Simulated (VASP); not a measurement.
# CoSi2 (Fm-3m) in VASP: a series of runs

CoSi2 is run at these levels: PBEsol; tasks: single point.

Everything below comes from runs of VASP 6.6.1. Logs are shortened: lines on timing, memory, paths and dates and some standing lists are left out, and cuts for length are marked.

## (1) The cell of the first run

The structure is cubic, space group Fm-3m (No. 225). Conventional cell: a = 5.204 Å, b = 5.204 Å, c = 5.204 Å, α = 90.00°, β = 90.00°, γ = 90.00°. Co (site symmetry m-3m) has 8 Si at 2.25 Å within 3.0 Å. Si (site symmetry -43m) has 4 Co at 2.25 Å and 6 Si at 2.60 Å within 3.0 Å.

## (2) Single point, PBEsol (11.74 Å³/atom)

INCAR reads:

```
SYSTEM = CoSi2
  PREC = Accurate
  ENCUT = 520
  EDIFF = 1E-7
  ISMEAR = 0
  SIGMA = 0.1
  LREAL = .False.
  LASPH = .True.
  NELM = 100
  ALGO = Normal
  ISIF = 2
  LWAVE = .False.
  LCHARG = .True.
  GGA = PS
  LELF = .True.
  LVHAR = .True.
  NBANDS = 16
```

KPOINTS reads:

```
Automatic mesh
0
Gamma
  14 14 14
  0 0 0
```

POSCAR reads:

```
CoSi2
1.0
    0.0000000000      2.6020142709      2.6020142709
    2.6020142709      0.0000000000      2.6020142709
    2.6020142709      2.6020142709      0.0000000000
Co Si
1 2
Direct
    0.0000000000      0.0000000000      0.0000000000
    0.2500000000      0.2500000000      0.2500000000
    0.7500000000      0.7500000000      0.7500000000
```

Potentials or basis: VASP PAW PBE potentials, release 64 (Co, Si).

The run is started by

```sh
$ cat potpaw_PBE.64/Co/POTCAR potpaw_PBE.64/Si/POTCAR > POTCAR
$ mpirun -np 1 vasp_std > vasp.out
```

OUTCAR:

```text
SYSTEM = CoSi2
   PREC = Accurate
   ENCUT = 520
   EDIFF = 1E-7
   ISMEAR = 0
   LREAL = .False.
   LASPH = .True.
   NELM = 100
   ISIF = 2
   GGA = PS

 ion  position               nearest neighbor table
   1  0.000  0.000  0.000-   3 2.25   3 2.25   3 2.25   2 2.25   3 2.25   2 2.25   2 2.25   2 2.25

   2  0.250  0.250  0.250-   1 2.25   1 2.25   1 2.25   1 2.25   3 2.60   3 2.60   3 2.60   3 2.60
                             3 2.60   3 2.60
   3  0.750  0.750  0.750-   1 2.25   1 2.25   1 2.25   1 2.25   2 2.60   2 2.60   2 2.60   2 2.60
                             2 2.60   2 2.60

  LATTYP: Found a face centered cubic cell.
 ALAT       =     5.2040285418

  Lattice vectors:

 A1 = (   0.0000000000,   2.6020142709,   2.6020142709)
 A2 = (   2.6020142709,   0.0000000000,   2.6020142709)
 A3 = (   2.6020142709,   2.6020142709,   0.0000000000)

Analysis of symmetry for initial positions (statically):
=====================================================================
 Subroutine PRICEL returns:
 Original cell was already a primitive cell.

 Routine SETGRP: Setting up the symmetry group for a
 face centered cubic supercell.

 Subroutine GETGRP returns: Found 48 space group operations
 (whereof 48 operations were pure point group operations)
 out of a pool of 48 trial point group operations.

The static configuration has the point symmetry O_h .

Analysis of symmetry for dynamics (positions and initial velocities):
=====================================================================
 Subroutine PRICEL returns:
 Original cell was already a primitive cell.

 Routine SETGRP: Setting up the symmetry group for a
 face centered cubic supercell.

 Subroutine GETGRP returns: Found 48 space group operations
 (whereof 48 operations were pure point group operations)
 out of a pool of 48 trial point group operations.

The dynamic configuration has the point symmetry O_h .

 Subroutine INISYM returns: Found 48 space group operations
 (whereof 48 operations are pure point group operations),
 and found     1 'primitive' translations

----------------------------------------------------------------------------------------

                                     Primitive cell

  volume of cell :      35.2338

  direct lattice vectors                    reciprocal lattice vectors
     0.000000000  2.602014271  2.602014271    -0.192158823  0.192158823  0.192158823
     2.602014271  0.000000000  2.602014271     0.192158823 -0.192158823  0.192158823
     2.602014271  2.602014271  0.000000000     0.192158823  0.192158823 -0.192158823

  length of vectors
     3.679803871  3.679803871  3.679803871     0.332828845  0.332828845  0.332828845

  position of ions in fractional coordinates (direct lattice)
     0.000000000  0.000000000  0.000000000
     0.250000000  0.250000000  0.250000000
     0.750000000  0.750000000  0.750000000

  ion indices of the primitive-cell ions
   primitive index   ion index
                 1           1
                 2           2
                 3           3

----------------------------------------------------------------------------------------

 KPOINTS: Automatic mesh

Automatic generation of k-mesh.
 Grid dimensions read from file:
 generate k-points for:   14   14   14

 Generating k-lattice:

  Cartesian coordinates                     Fractional coordinates (reciprocal lattice)
    -0.013725630  0.013725630  0.013725630     0.071428571  0.000000000  0.000000000
     0.013725630 -0.013725630  0.013725630     0.000000000  0.071428571  0.000000000
     0.013725630  0.013725630 -0.013725630     0.000000000  0.000000000  0.071428571

  Length of vectors
     0.023773489  0.023773489  0.023773489

  Shift w.r.t. Gamma in fractional coordinates (k-lattice)
     0.000000000  0.000000000  0.000000000

 Subroutine IBZKPT returns following result:
 ===========================================

 Found    104 irreducible k-points:

 Following reciprocal coordinates:
            Coordinates               Weight
  0.000000  0.000000  0.000000      1.000000
  0.071429  0.000000  0.000000      8.000000
  0.142857  0.000000  0.000000      8.000000
  0.214286  0.000000  0.000000      8.000000
  0.285714  0.000000  0.000000      8.000000
  0.357143  0.000000  0.000000      8.000000
[... 16 lines left out ...]
  0.214286  0.142857  0.000000     24.000000
  0.285714  0.142857  0.000000     24.000000
 [... further k-points ...]
   k-points           NKPTS =    104   k-points in BZ     NKDIM =    104   number of bands    NBANDS=     16
   number of dos      NEDOS =    301   number of ions     NIONS =      3
   total plane-waves  NPLWV =  21952
   dimension x,y,z NGX =    28 NGY =   28 NGZ =   28
   dimension x,y,z NGXF=    56 NGYF=   56 NGZF=   56
   ions per type =               1   2
   NGX,Y,Z   is equivalent  to a cutoff of  12.65, 12.65, 12.65 a.u.
   NGXF,Y,Z  is equivalent  to a cutoff of  25.30, 25.30, 25.30 a.u.
 SYSTEM =  CoSi2
   PREC   = accura    normal or accurate (medium, high low for compatibility)
   ISTART =      0    job   : 0-new  1-cont  2-samecut
   ICHARG =      2    charge: 1-file 2-atom 10-const
   ISPIN  =      1    spin polarized calculation?
   LNONCOLLINEAR =      F non collinear calculations
   LSORBIT =      F    spin-orbit coupling
   LASPH  =      T    aspherical Exc in radial PAW
   ENCUT  =  520.0 eV  38.22 Ry    6.18 a.u.   6.84  6.84  6.84*2*pi/ulx,y,z
   NELM   =    100;   NELMIN=  2; NELMDL= -5     # of ELM steps
   EDIFF  = 0.1E-06   stopping-criterion for ELM
   LREAL  =      F    real-space projection
   EDIFFG = 0.1E-05   stopping-criterion for IOM
   NSW    =      0    number of steps for IOM
   IBRION =     -1    ionic relax: 0-MD 1-quasi-New 2-CG
   NFREE  =      0    steps in history (QN), initial steepest desc. (CG)
   ISIF   =      2    stress and relaxation
   ISYM   =      2    0-nonsym 1-usesym 2-fastsym
   POTIM  = 0.5000    time-step for ionic-motion
   TEBEG  =    0.0;   TEEND  =   0.0 temperature during run
   PSTRESS=    0.0 pullay stress
   NELECT =      17.0000    total number of electrons
   NUPDOWN=      -1.0000    fix difference up-down
   EMIN   =  10.00;   EMAX   =-10.00  energy-range for DOS
   EFERMI =   0.00;   METHOD = LEGACY
   ISMEAR =     0;   SIGMA  =   0.10  broadening in eV -4-tet -1-fermi 0-gaus
   EFERMI_NEDOS =   21; number of points for ismear=-14 and -15
   IALGO  =     38    algorithm
   IMIX   =      4    mixing-type and parameters
     AMIX     =   0.40;   BMIX     =  1.00
     AMIX_MAG =   1.60;   BMIX_MAG =  1.00
  volume/ion in A,a.u.               =      11.74        79.26
  Fermi-wavevector in a.u.,A,eV,Ry     =   1.284019  2.426444 22.431992  1.648705
  Thomas-Fermi vector in A             =   2.416238
   LORBIT       =      0    0 simple, 1 ext, 2 COOP (PROOUT), +10 PAW based schemes
   GGA     = PS    functional components
   LHFCALC =     F    Hartree Fock is set to
   AEXX    =    0.0000 exact exchange contribution
   IVDW    =     0    specifies the selected vdW correction
   LEPSILON=     F    determine dielectric tensor
   LRPA    =     F    only Hartree local field effects (RPA)
 non-spin polarized calculation
 Gauss-broadening in eV      SIGMA  =   0.10
  energy-cutoff  :      520.00
  volume of cell :       35.23
 maximum number of plane-waves:       966
   NGX = 13   NGY = 13   NGZ = 13

 number of electron      17.0000001 magnetization

 Free energy of the ion-electron system (eV)
  ---------------------------------------------------
  ext. energy  EPLUGINS =         0.00000000
  ---------------------------------------------------
  free energy    TOTEN  =       -20.89089016 eV

  energy without entropy =      -20.88592594  energy(sigma->0) =      -20.88840805

 E-fermi :  11.2222     XC(G=0): -12.2553

 val. band max:       11.2198019269   @ k =   0.3571   0.0714   0.0000
 cond. band min:      11.2315688338   @ k =   0.4286   0.2143   0.0714
 fundamental gap:      0.0117669069
 Fermi energy:        11.2222320196

 k-point     1 :       0.0000    0.0000    0.0000
  band No.  band energies     occupation
      1      -2.6027      2.00000
      2       6.7179      2.00000
      3       6.7179      2.00000
      4       6.7179      2.00000
      5       8.9924      2.00000
      6       8.9924      2.00000
[... 8 lines left out ...]
     15      17.2577      0.00000
     16      17.2577      0.00000

 k-point     2 :       0.0714    0.0000    0.0000
  band No.  band energies     occupation
      1      -2.5198      2.00000
      2       6.5451      2.00000
      3       6.7477      2.00000
      4       6.7477      2.00000
      5       8.9660      2.00000
      6       8.9660      2.00000
[... 8 lines left out ...]
     15      16.9125      0.00000
     16      17.1143      0.00000

 k-point     3 :       0.1429    0.0000    0.0000
  band No.  band energies     occupation
      1      -2.2723      2.00000
      2       6.0571      2.00000
      3       6.8312      2.00000
      4       6.8312      2.00000
      5       8.9032      2.00000
      6       8.9032      2.00000
[... 8 lines left out ...]
     15      16.7165      0.00000
     16      17.5834      0.00000

 k-point     4 :       0.2143    0.0000    0.0000
  band No.  band energies     occupation
      1      -1.8639      2.00000
      2       5.3155      2.00000
      3       6.9488      2.00000
      4       6.9488      2.00000
      5       8.8488      2.00000
      6       8.8488      2.00000
[... 8 lines left out ...]
     15      17.5650      0.00000
     16      18.7095      0.00000
[... 324 lines left out ...]
 k-point    22 :       0.1429    0.1429    0.0000
  band No.  band energies     occupation
      1      -2.1621      2.00000
      2       6.1570      2.00000
      3       6.7529      2.00000
      4       6.7529      2.00000
      5       8.5481      2.00000
      6       9.1118      2.00000
[... 8 lines left out ...]
     15      17.9573      0.00000
     16      17.9573      0.00000

 k-point    23 :       0.2143    0.1429    0.0000
  band No.  band energies     occupation
      1      -1.8622      2.00000
      2       5.7442      2.00000
      3       6.7983      2.00000
      4       6.8373      2.00000
      5       8.3112      2.00000
      6       9.1560      2.00000
[... 8 lines left out ...]
     15      18.8511      0.00000
     16      19.0401      0.00000

 k-point    24 :       0.2857    0.1429    0.0000
  band No.  band energies     occupation
      1      -1.4044      2.00000
      2       5.0596      2.00000
      3       6.8826      2.00000
      4       6.9480      2.00000
      5       8.1205      2.00000
      6       9.2014      2.00000
[... 8 lines left out ...]
     15      19.8915      0.00000
     16      20.2845      0.00000

 [... further k-points ...]
[... 5 lines left out ...]
  --------------------------------------------------------------------------------------
  -------------------------------------------------------------------------------------
  Total        3.0689269      3.0689269      3.0689269     -0.0000000      0.0000000      0.0000000
  in kB      139.5526554    139.5526554    139.5526554     -0.0000000      0.0000000      0.0000000
  external PRESSURE =     139.5526554 kB  Pullay stress =       0.0000000 kB

 VOLUME and BASIS-vectors are now :
 -----------------------------------------------------------------------------
  energy-cutoff  :      520.00
  volume of cell :       35.23
      direct lattice vectors                 reciprocal lattice vectors
     0.000000000  2.602014271  2.602014271    -0.192158823  0.192158823  0.192158823
     2.602014271  0.000000000  2.602014271     0.192158823 -0.192158823  0.192158823
     2.602014271  2.602014271  0.000000000     0.192158823  0.192158823 -0.192158823

 POSITION                                       TOTAL-FORCE (eV/Angst)
 -----------------------------------------------------------------------------------
      0.00000      0.00000      0.00000        -0.000000      0.000000      0.000000
      1.30101      1.30101      1.30101        -0.000000     -0.000000     -0.000000
      3.90302      3.90302      3.90302         0.000000     -0.000000      0.000000
 -----------------------------------------------------------------------------------
    total drift:                               -0.000000     -0.000000      0.000000

  FREE ENERGIE OF THE ION-ELECTRON SYSTEM (eV)
  ---------------------------------------------------
  free  energy   TOTEN  =       -20.8908901601 eV

  energy  without entropy=      -20.8859259399  energy(sigma->0) =      -20.88840805
```

Wall time 94 s (1 thread of AMD EPYC 7R13, shared host); peak memory 0.17 GiB.

What came out:

```
Free energy            : -20.8909 eV
Pressure               : 14.0 GPa
Band gap on the k mesh : zero (an odd number of electrons rules out a gap without spin polarisation)
```

Caveat: the cell stands under pressure; the PAW data sets were made with another functional, which shifts forces and pressure a little; the run has no spin polarisation. Spin polarisation is off, so any magnetic state and its effect on volume and gap are missing.

## (3) Single point, PBEsol (12.12 Å³/atom)

This run uses another cell than the first one, of 12.12 Å³/atom.

INCAR reads:

```
SYSTEM = CoSi2
  PREC = Accurate
  ENCUT = 520
  EDIFF = 1E-6
  ISMEAR = 0
  SIGMA = 0.1
  LREAL = .FALSE.
  LASPH = .TRUE.
  NELM = 60
  ALGO = Normal
  ISIF = 2
  LWAVE = .FALSE.
  LCHARG = .TRUE.
  GGA = PS
  LELF = .TRUE.
  LVHAR = .TRUE.
  NBANDS = 16
```

KPOINTS reads:

```
Automatic mesh
0
G
  14 14 14
  0 0 0
```

POSCAR reads:

```
CoSi2
1.0
    0.0000000000      2.6294059077      2.6294059077
    2.6294059077      0.0000000000      2.6294059077
    2.6294059077      2.6294059077      0.0000000000
Co Si
1 2
Direct
    0.0000000000      0.0000000000      0.0000000000
    0.2500000000      0.2500000000      0.2500000000
    0.7500000000      0.7500000000      0.7500000000
```

Potentials or basis: VASP PAW PBE potentials, release 64 (Co, Si).

The run is started by

```sh
$ cat potpaw_PBE.64/Co/POTCAR potpaw_PBE.64/Si/POTCAR > POTCAR
$ mpirun -np 1 vasp_std > vasp.out
```

It took 96 s on 1 thread of AMD EPYC 7R13, shared host; peak memory 0.17 GiB.

It converged, with:

| Quantity | Value |
| --- | --- |
| Free energy | -20.9619 eV |
| Pressure | 6.5 GPa |
| Band gap on the k mesh | zero (an odd number of electrons rules out a gap without spin polarisation) |

Levels at points of the mesh, in eV from the Fermi level:
| k point | band 7 | band 8 | band 9 | band 10 | band 11 | band 12 |
| --- | --- | --- | --- | --- | --- | --- |
| (0.00, 0.00, 0.00) | 1.33 | 3.42 | 3.42 | 3.42 | 3.64 | 3.64 |
| (0.50, 0.00, 0.00) | -1.80 | -0.51 | -0.51 | 2.82 | 3.57 | 3.57 |
| (0.50, 0.50, 0.00) | -2.15 | -2.11 | -1.47 | 1.80 | 2.89 | 8.63 |

Caveat: the cell stands under pressure; the PAW data sets were made with another functional, which shifts forces and pressure a little; the run has no spin polarisation. Spin polarisation is off, so any magnetic state and its effect on volume and gap are missing.

## (4) Single point, PBEsol

This run uses another cell than the first one, of 12.49 Å³/atom.

INCAR reads:

```
ALGO     = Normal         # electronic algorithm
EDIFF    = 1E-6           # SCF threshold, eV
ENCUT    = 520            # plane-wave cutoff, eV
GGA      = PS             # functional
ISIF     = 2              # what is computed and relaxed
ISMEAR   = 0              # smearing method
LASPH    = T              # aspherical terms in the spheres
LCHARG   = F              # write CHGCAR
LREAL    = F              # projectors in reciprocal space
LWAVE    = F              # write WAVECAR
NBANDS   = 16             # bands
NELM     = 60             # most SCF steps
PREC     = Accurate       # precision mode
SIGMA    = 0.1            # smearing width, eV
```

KPOINTS reads:

```
k-points
0
Gamma
  14 14 14
```

POSCAR reads:

```
CoSi2
1.0
    0.0000000000      2.6562384335      2.6562384335
    2.6562384335      0.0000000000      2.6562384335
    2.6562384335      2.6562384335      0.0000000000
Co Si
1 2
Direct
    0.0000000000      0.0000000000      0.0000000000
    0.2500000000      0.2500000000      0.2500000000
    0.7500000000      0.7500000000      0.7500000000
```

The run is started by

```sh
$ cat potpaw_PBE.64/Co/POTCAR potpaw_PBE.64/Si/POTCAR > POTCAR
$ mpirun -np 1 vasp_std > vasp.out
```

Run time: 90 s. Hardware: 1 thread of AMD EPYC 7R13, shared host; peak memory 0.17 GiB.

It converged, with:

| Quantity | Value |
| --- | --- |
| Free energy | -20.9844 eV |
| Pressure | 0.0 GPa |
| Band gap on the k mesh | zero (an odd number of electrons rules out a gap without spin polarisation) |

Levels at points of the mesh, in eV from the Fermi level:
```
           k point  band 7  band 8  band 9  band 10  band 11  band 12
(0.00, 0.00, 0.00)    1.02    3.42    3.42     3.42     3.51     3.51
(0.50, 0.00, 0.00)   -1.72   -0.49   -0.49     2.72     3.48     3.48
(0.50, 0.50, 0.00)   -2.06   -2.02   -1.40     1.67     2.87     8.60
```

Caveat: the PAW data sets were made with another functional, which shifts forces and pressure a little; the run has no spin polarisation. Spin polarisation is off, so any magnetic state and its effect on volume and gap are missing.

## (5) Single point, PBEsol

This run uses another cell than the first one, of 12.49 Å³/atom.

INCAR reads:

```
SYSTEM = CoSi2
PREC = Accurate
ENCUT = 520
EDIFF = 1E-7
ISMEAR = 0
SIGMA = 0.1
LREAL = .False.
LASPH = .True.
NELM = 100
ALGO = Normal
ISIF = 2
LWAVE = .False.
LCHARG = .False.
GGA = PS
NBANDS = 16
```

KPOINTS reads:

```
Automatic mesh
0
Gamma
  14 14 14
  0 0 0
```

POSCAR is that of step 4.

The run is started by

```sh
$ cat potpaw_PBE.64/Co/POTCAR potpaw_PBE.64/Si/POTCAR > POTCAR
$ mpirun -np 1 vasp_std > vasp.out
```

Wall time 1.7 min (1 thread of AMD EPYC 7R13, shared host); peak memory 0.17 GiB.

Results (log left out):

```yaml
Free_energy: -20.9844 eV
Pressure: 0.1 GPa
Band_gap_on_the_k_mesh: zero (an odd number of electrons rules out a gap without spin polarisation)
```

Levels at points of the mesh, in eV from the Fermi level:
| k point | band 5 | band 6 | band 7 | band 8 | band 9 | band 10 | band 11 | band 12 | band 13 | band 14 |
| --- | --- | --- | --- | --- | --- | --- | --- | --- | --- | --- |
| (0.00, 0.00, 0.00) | -2.00 | -2.00 | 1.02 | 3.42 | 3.42 | 3.42 | 3.51 | 3.51 | 3.51 | 5.75 |
| (0.50, 0.00, 0.00) | -2.26 | -1.72 | -1.72 | -0.49 | -0.49 | 2.72 | 3.48 | 3.48 | 4.55 | 10.45 |
| (0.50, 0.50, 0.00) | -3.74 | -2.06 | -2.06 | -2.02 | -1.40 | 1.67 | 2.87 | 8.60 | 9.83 | 9.83 |

Caveat: the PAW data sets were made with another functional, which shifts forces and pressure a little; the run has no spin polarisation. Spin polarisation is off, so any magnetic state and its effect on volume and gap are missing.

## (6) The runs side by side

| cell | gap on the mesh (eV) | pressure (GPa) |
| --- | --- | --- |
| a = 3.680 Å, angles 60.0°, 3 atoms | none | 14.0 |
| a = 3.719 Å, angles 60.0°, 3 atoms | none | 6.5 |
| a = 3.756 Å, angles 60.0°, 3 atoms | none | 0.1 |

Alike in all rows: task single point; level PBEsol; potentials or basis VASP PAW PBE potentials, release 64 (Co, Si); no spin polarisation; k mesh 14 × 14 × 14; cutoff (eV) 520; smearing gaussian 0.1 eV.

Caveats: the PAW data sets were made with another functional, which shifts forces and pressure a little; the run has no spin polarisation; the cell stands under pressure (at least some runs).

Total energies depend on the potentials used, so only differences within one code and one set of settings carry meaning.

The gap in the log of VASP goes by the Fermi energy; the results here count the filled bands.